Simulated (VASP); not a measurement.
# NaFeN in VASP: notebook

The runs below take NaFeN through single point, with PBE, r2SCAN, HSE06.

Everything below comes from runs of VASP 6.6.1. Logs are shortened: lines on timing, memory, paths and dates and some standing lists are left out, and cuts for length are marked.

## 1. The cell of the first run

The structure is hexagonal, space group P6_3mc (No. 186). Conventional cell: a = 2.852 Å, b = 2.852 Å, c = 9.333 Å, α = 90.00°, β = 90.00°, γ = 120.00°. Na (site symmetry 3m) has 4 N at 2.45 to 2.86 Å and 6 Fe at 2.85 to 2.86 Å and 6 Na at 2.85 Å within 3.2 Å. Within 2.3 Å of Fe (site symmetry 3m) lie 3 N at 1.72 Å. N (site symmetry 3m) has 3 Fe at 1.72 Å within 2.3 Å.

## 2. Single point, PBE (strain -4.1%)

INCAR reads:

```
SYSTEM = NaFeN
PREC = Accurate
ENCUT = 520
EDIFF = 1E-6
ISMEAR = -1
SIGMA = 0.02
LREAL = .FALSE.
LASPH = .TRUE.
NELM = 80
ALGO = Normal
ISIF = 2
LWAVE = .FALSE.
LCHARG = .FALSE.
GGA = PE
NBANDS = 29
```

KPOINTS reads:

```
Automatic mesh
0
G
  12 12 4
  0 0 0
```

POSCAR reads:

```
NaFeN
1.0
    2.8516243368      0.0000000000      0.0000000000
   -1.4258121684      2.4695791177      0.0000000000
    0.0000000000      0.0000000000      9.3327062359
Na Fe N
2 2 2
Direct
    0.6666666667      0.3333333333      0.7625300375
    0.3333333333      0.6666666667      0.2625300375
    0.0000000000      0.0000000000      0.5135790305
    0.0000000000      0.0000000000      0.0135790305
    0.3333333333      0.6666666667      0.5685309320
    0.6666666667      0.3333333333      0.0685309320
```

Potentials or basis: VASP PAW PBE potentials, release 64 (Na_pv, Fe, N).

Command:

```bash
cat potpaw_PBE.64/Na_pv/POTCAR potpaw_PBE.64/Fe/POTCAR potpaw_PBE.64/N/POTCAR > POTCAR
mpirun -np 1 vasp_std > vasp.out
```

OUTCAR:

```text
SYSTEM = NaFeN
   PREC = Accurate
   ENCUT = 520
   EDIFF = 1E-6
   ISMEAR = -1
   LREAL = .FALSE.
   LASPH = .TRUE.
   NELM = 80
   ISIF = 2
   GGA = PE

 ion  position               nearest neighbor table
   1  0.667  0.333  0.763-   3 2.85   3 2.85   3 2.85   4 2.86   4 2.86   4 2.86
   2  0.333  0.667  0.263-   4 2.85   4 2.85   4 2.85   3 2.86   3 2.86   3 2.86
   3  0.000  0.000  0.514-   5 1.72   5 1.72   5 1.72   1 2.85   1 2.85   1 2.85   2 2.86   2 2.86
                             2 2.86
   4  0.000  0.000  0.014-   6 1.72   6 1.72   6 1.72   2 2.85   2 2.85   2 2.85   1 2.86   1 2.86
                             1 2.86
   5  0.333  0.667  0.569-   3 1.72   3 1.72   3 1.72
   6  0.667  0.333  0.069-   4 1.72   4 1.72   4 1.72

  LATTYP: Found a hexagonal cell.
 ALAT       =     2.8516243368
 C/A-ratio  =     3.2727684764

  Lattice vectors:

 A1 = (   2.8516243368,   0.0000000000,   0.0000000000)
 A2 = (  -1.4258121684,   2.4695791177,   0.0000000000)
 A3 = (   0.0000000000,   0.0000000000,   9.3327062359)

Analysis of symmetry for initial positions (statically):
=====================================================================
 Subroutine PRICEL returns:
 Original cell was already a primitive cell.

 Routine SETGRP: Setting up the symmetry group for a
 hexagonal supercell.

 Subroutine GETGRP returns: Found 12 space group operations
 (whereof  6 operations were pure point group operations)
 out of a pool of 24 trial point group operations.

The static configuration has the point symmetry C_3v.
 The point group associated with its full space group is C_6v.

Analysis of symmetry for dynamics (positions and initial velocities):
=====================================================================
 Subroutine PRICEL returns:
 Original cell was already a primitive cell.

 Routine SETGRP: Setting up the symmetry group for a
 hexagonal supercell.

 Subroutine GETGRP returns: Found 12 space group operations
 (whereof  6 operations were pure point group operations)
 out of a pool of 24 trial point group operations.

The dynamic configuration has the point symmetry C_3v.
 The point group associated with its full space group is C_6v.

 Subroutine INISYM returns: Found 12 space group operations
 (whereof  6 operations are pure point group operations),
 and found     1 'primitive' translations

----------------------------------------------------------------------------------------

                                     Primitive cell

  volume of cell :      65.7238

  direct lattice vectors                    reciprocal lattice vectors
     2.851624337  0.000000000  0.000000000     0.350677327  0.202463649  0.000000000
    -1.425812168  2.469579118  0.000000000     0.000000000  0.404927298  0.000000000
     0.000000000  0.000000000  9.332706236     0.000000000  0.000000000  0.107150056

  length of vectors
     2.851624337  2.851624337  9.332706236     0.404927298  0.404927298  0.107150056

  position of ions in fractional coordinates (direct lattice)
     0.666666667  0.333333333  0.762530037
     0.333333333  0.666666667  0.262530037
     0.000000000  0.000000000  0.513579030
     0.000000000  0.000000000  0.013579030
     0.333333333  0.666666667  0.568530932
     0.666666667  0.333333333  0.068530932

  ion indices of the primitive-cell ions
   primitive index   ion index
                 1           1
                 2           2
                 3           3
                 4           4
                 5           5
                 6           6

----------------------------------------------------------------------------------------

 KPOINTS: Automatic mesh

Automatic generation of k-mesh.
 Grid dimensions read from file:
 generate k-points for:   12   12    4

 Generating k-lattice:

  Cartesian coordinates                     Fractional coordinates (reciprocal lattice)
     0.029223111  0.016871971  0.000000000     0.083333333  0.000000000  0.000000000
     0.000000000  0.033743942  0.000000000     0.000000000  0.083333333  0.000000000
     0.000000000  0.000000000  0.026787514     0.000000000  0.000000000  0.250000000

  Length of vectors
     0.033743942  0.033743942  0.026787514

  Shift w.r.t. Gamma in fractional coordinates (k-lattice)
     0.000000000  0.000000000  0.000000000

 Subroutine IBZKPT returns following result:
 ===========================================

 Found     57 irreducible k-points:

 Following reciprocal coordinates:
            Coordinates               Weight
  0.000000  0.000000  0.000000      1.000000
  0.083333 -0.000000  0.000000      6.000000
  0.166667  0.000000  0.000000      6.000000
  0.250000  0.000000  0.000000      6.000000
  0.333333  0.000000  0.000000      6.000000
  0.416667  0.000000  0.000000      6.000000
[... 16 lines left out ...]
  0.250000  0.000000  0.250000     12.000000
  0.333333  0.000000  0.250000     12.000000
 [... further k-points ...]
   k-points           NKPTS =     57   k-points in BZ     NKDIM =     57   number of bands    NBANDS=     29
   number of dos      NEDOS =    301   number of ions     NIONS =      6
   total plane-waves  NPLWV =  40320
   dimension x,y,z NGX =    24 NGY =   24 NGZ =   70
   dimension x,y,z NGXF=    48 NGYF=   48 NGZF=  140
   ions per type =               2   2   2
   NGX,Y,Z   is equivalent  to a cutoff of  13.99, 13.99, 12.47 a.u.
   NGXF,Y,Z  is equivalent  to a cutoff of  27.98, 27.98, 24.94 a.u.
 SYSTEM =  NaFeN
   PREC   = accura    normal or accurate (medium, high low for compatibility)
   ISTART =      0    job   : 0-new  1-cont  2-samecut
   ICHARG =      2    charge: 1-file 2-atom 10-const
   ISPIN  =      1    spin polarized calculation?
   LNONCOLLINEAR =      F non collinear calculations
   LSORBIT =      F    spin-orbit coupling
   LASPH  =      T    aspherical Exc in radial PAW
   ENCUT  =  520.0 eV  38.22 Ry    6.18 a.u.   5.30  5.30 17.35*2*pi/ulx,y,z
   NELM   =     80;   NELMIN=  2; NELMDL= -5     # of ELM steps
   EDIFF  = 0.1E-05   stopping-criterion for ELM
   LREAL  =      F    real-space projection
   EDIFFG = 0.1E-04   stopping-criterion for IOM
   NSW    =      0    number of steps for IOM
   IBRION =     -1    ionic relax: 0-MD 1-quasi-New 2-CG
   NFREE  =      0    steps in history (QN), initial steepest desc. (CG)
   ISIF   =      2    stress and relaxation
   ISYM   =      2    0-nonsym 1-usesym 2-fastsym
   POTIM  = 0.5000    time-step for ionic-motion
   TEBEG  =    0.0;   TEEND  =   0.0 temperature during run
   PSTRESS=    0.0 pullay stress
   NELECT =      40.0000    total number of electrons
   NUPDOWN=      -1.0000    fix difference up-down
   EMIN   =  10.00;   EMAX   =-10.00  energy-range for DOS
   EFERMI =   0.00;   METHOD = LEGACY
   ISMEAR =    -1;   SIGMA  =   0.02  broadening in eV -4-tet -1-fermi 0-gaus
   EFERMI_NEDOS =   21; number of points for ismear=-14 and -15
   IALGO  =     38    algorithm
   IMIX   =      4    mixing-type and parameters
     AMIX     =   0.40;   BMIX     =  1.00
     AMIX_MAG =   1.60;   BMIX_MAG =  1.00
  volume/ion in A,a.u.               =      10.95        73.92
  Fermi-wavevector in a.u.,A,eV,Ry     =   1.387354  2.621718 26.187819  1.924750
  Thomas-Fermi vector in A             =   2.511583
   LORBIT       =      0    0 simple, 1 ext, 2 COOP (PROOUT), +10 PAW based schemes
   GGA     = PE    functional components
   LHFCALC =     F    Hartree Fock is set to
   AEXX    =    0.0000 exact exchange contribution
   IVDW    =     0    specifies the selected vdW correction
   LEPSILON=     F    determine dielectric tensor
   LRPA    =     F    only Hartree local field effects (RPA)
 non-spin polarized calculation
  energy-cutoff  :      520.00
  volume of cell :       65.72
 maximum number of plane-waves:      1788
 NGX is ok and might be reduce to    24
   NGX = 11   NGY = 11   NGZ = 35

 number of electron      39.9999998 magnetization

 Free energy of the ion-electron system (eV)
  ---------------------------------------------------
  ext. energy  EPLUGINS =         0.00000000
  ---------------------------------------------------
  free energy    TOTEN  =       -35.51316849 eV

  energy without entropy =      -35.51316360  energy(sigma->0) =      -35.51316604

 E-fermi :   5.2500     XC(G=0): -11.1934

 val. band max:        5.0961752460   @ k =   0.1667   0.1667   0.0000
 cond. band min:       5.4156455954   @ k =   0.3333   0.3333   0.5000
 fundamental gap:      0.3194703494
 Fermi energy:         5.2500055468

 k-point     1 :       0.0000    0.0000    0.0000
  band No.  band energies     occupation
      1     -19.0491      2.00000
      2     -19.0292      2.00000
      3     -18.9175      2.00000
      4     -18.9175      2.00000
      5     -18.9172      2.00000
      6     -18.9172      2.00000
[... 21 lines left out ...]
     28      12.8100      0.00000
     29      13.8864      0.00000

 k-point     2 :       0.0833   -0.0000    0.0000
  band No.  band energies     occupation
      1     -19.0427      2.00000
      2     -19.0240      2.00000
      3     -18.9422      2.00000
      4     -18.9422      2.00000
      5     -18.9226      2.00000
      6     -18.9223      2.00000
[... 21 lines left out ...]
     28      12.8699      0.00000
     29      14.1537      0.00000

 k-point     3 :       0.1667    0.0000    0.0000
  band No.  band energies     occupation
      1     -19.0279      2.00000
      2     -19.0170      2.00000
      3     -19.0061      2.00000
      4     -19.0024      2.00000
      5     -18.9365      2.00000
      6     -18.9363      2.00000
[... 21 lines left out ...]
     28      12.9558      0.00000
     29      14.7996      0.00000

 k-point     4 :       0.2500    0.0000    0.0000
  band No.  band energies     occupation
      1     -19.1020      2.00000
      2     -19.1009      2.00000
      3     -18.9989      2.00000
      4     -18.9883      2.00000
      5     -18.9554      2.00000
      6     -18.9553      2.00000
[... 21 lines left out ...]
     28      12.8836      0.00000
     29      15.1529      0.00000

 k-point     5 :       0.3333    0.0000    0.0000
  band No.  band energies     occupation
      1     -19.1906      2.00000
      2     -19.1889      2.00000
      3     -18.9751      2.00000
      4     -18.9743      2.00000
      5     -18.9742      2.00000
      6     -18.9687      2.00000
[... 21 lines left out ...]
     28      12.8906      0.00000
     29      13.7763      0.00000
[... 510 lines left out ...]
     28      12.3580      0.00000
     29      14.5945      0.00000

 k-point    22 :       0.1667    0.0000    0.2500
  band No.  band energies     occupation
      1     -19.0261      2.00000
      2     -19.0183      2.00000
      3     -19.0058      2.00000
      4     -19.0032      2.00000
      5     -18.9364      2.00000
      6     -18.9363      2.00000
[... 21 lines left out ...]
     28      12.5818      0.00000
     29      15.1299      0.00000

 k-point    23 :       0.2500    0.0000    0.2500
  band No.  band energies     occupation
      1     -19.1019      2.00000
      2     -19.1010      2.00000
      3     -18.9973      2.00000
      4     -18.9898      2.00000
      5     -18.9554      2.00000
      6     -18.9553      2.00000
[... 21 lines left out ...]
     28      12.6973      0.00000
     29      15.2305      0.00000

 k-point    24 :       0.3333    0.0000    0.2500
  band No.  band energies     occupation
      1     -19.1904      2.00000
      2     -19.1891      2.00000
      3     -18.9743      2.00000
      4     -18.9742      2.00000
      5     -18.9742      2.00000
      6     -18.9696      2.00000
[... 21 lines left out ...]
     28      12.8694      0.00000
     29      13.7285      0.00000

 [... further k-points ...]

------------------------ aborting loop because EDIFF is reached ----------------------------------------

  FORCE on cell =-STRESS in cart. coord.  units (eV):
  Direction    XX          YY          ZZ          XY          YZ          ZX
  --------------------------------------------------------------------------------------
  -------------------------------------------------------------------------------------
  Total       12.3799564     12.3799564      6.1529350      0.0000000      0.0000000      0.0000000
  in kB      301.7913888    301.7913888    149.9926778      0.0000000      0.0000000      0.0000000
  external PRESSURE =     251.1918185 kB  Pullay stress =       0.0000000 kB

 VOLUME and BASIS-vectors are now :
 -----------------------------------------------------------------------------
  energy-cutoff  :      520.00
  volume of cell :       65.72
      direct lattice vectors                 reciprocal lattice vectors
     2.851624337  0.000000000  0.000000000     0.350677327  0.202463649  0.000000000
    -1.425812168  2.469579118  0.000000000     0.000000000  0.404927298  0.000000000
     0.000000000  0.000000000  9.332706236     0.000000000  0.000000000  0.107150056

 POSITION                                       TOTAL-FORCE (eV/Angst)
 -----------------------------------------------------------------------------------
      1.42581      0.82319      7.11647         0.000000     -0.000000      0.104529
     -0.00000      1.64639      2.45012        -0.000000      0.000000      0.104529
      0.00000      0.00000      4.79308         0.000000      0.000000     -0.487115
      0.00000      0.00000      0.12673         0.000000     -0.000000     -0.487115
     -0.00000      1.64639      5.30593         0.000000      0.000000      0.382587
      1.42581      0.82319      0.63958        -0.000000     -0.000000      0.382587
 -----------------------------------------------------------------------------------
    total drift:                                0.000000      0.000000     -0.000804

  FREE ENERGIE OF THE ION-ELECTRON SYSTEM (eV)
  ---------------------------------------------------
  free  energy   TOTEN  =       -35.5131684895 eV

  energy  without entropy=      -35.5131635977  energy(sigma->0) =      -35.51316604
```

Run time: 59 s. Hardware: 1 thread of AMD EPYC 9R45 (Zen 5), shared host; peak memory 0.22 GiB.

What came out:

```yaml
Free_energy: -35.5132 eV
Pressure: 25.1 GPa
Largest_force: 0.487 eV/Å
Band_gap_on_the_k_mesh: 0.32 eV (least direct gap 0.37 eV)
```

Forces on the atoms (eV/Å):
```
Na   0.000  0.000  0.105
Na   0.000  0.000  0.105
Fe   0.000  0.000 -0.487
Fe   0.000  0.000 -0.487
N    0.000  0.000  0.383
N    0.000  0.000  0.383
```

Caveat: the cell differs from its parent crystal (strain -4.1%); the stress differs along the axes, from 15 to 30 GPa. Spin polarisation is off, so any magnetic state and its effect on volume and gap are missing.

[end of part 1 of 3]
